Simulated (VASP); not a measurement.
C11O: single point with PBE+D3(BJ)

System: C11O, a slab with vacuum.

```xyz
12
Lattice="3.6473 0.0000 0.0000 -1.6659 3.9310 0.0000 0.0000 0.0000 23.1810" Properties=species:S:1:pos:R:3 pbc="T T T"
C     1.2689    1.3106    4.0000
C     0.7125    2.6204    4.0000
C     0.4360    3.2761    5.2325
C     1.5455    0.6549    5.2325
C     1.2651    1.3181    6.4645
C     0.7163    2.6129    6.4645
C     0.4304    3.2889    7.7020
C     1.5511    0.6421    7.7020
C     1.2324    1.3933    8.8310
C     0.7491    2.5377    8.8310
C     1.8066    4.3415   13.1810
O     1.8066    4.3415   12.0310
```

```
Program                : VASP 6.6.1
Task                   : single point
Functional             : PBE
Dispersion             : D3(BJ)
Potentials or basis    : VASP PAW PBE potentials, release 64 (C, O)
Cutoff                 : 520 eV
k mesh                 : 8 × 7 × 1
Occupations            : gaussian, width 0.05 eV
Spin                   : no spin polarisation
Dipole correction      : yes
Further INCAR settings : ALGO = Normal; EDIFF = 1e-06; NBANDS = 37
```

```yaml
Largest_force: 6.775 eV/Å
Band_gap_on_the_k_mesh: zero (bands 25 and 26 overlap by 0.73 eV)
Dispersion_energy_per_atom: -0.106 eV
```

Forces in eV/Å, atoms in the order of the input:
```
C   -2.626  6.142  1.136
C    2.626 -6.142  1.136
C   -0.161  0.382 -1.175
C    0.161 -0.382 -1.175
C    0.006 -0.006  0.002
C   -0.007  0.008  0.001
C   -0.004  0.017  0.012
C    0.007 -0.020  0.017
C    0.032 -0.058  0.031
C   -0.029  0.065  0.043
C    0.001  0.001 -0.729
O   -0.005 -0.006  0.702
```

Levels at points of the mesh, in eV from the Fermi level:
| k point | band 23 | band 24 | band 25 | band 26 | band 27 | band 28 |
| --- | --- | --- | --- | --- | --- | --- |
| (0.00, 0.00, 0.00) | -1.38 | -1.33 | 0.62 | 0.68 | 1.27 | 1.75 |
| (0.50, 0.00, 0.00) | -1.07 | -0.76 | 0.08 | 1.12 | 1.29 | 1.93 |

Run time: 14 min on 1 thread of Oxide Virtual Turin-like Processor, with other jobs on the host, peak memory 0.51 GiB.
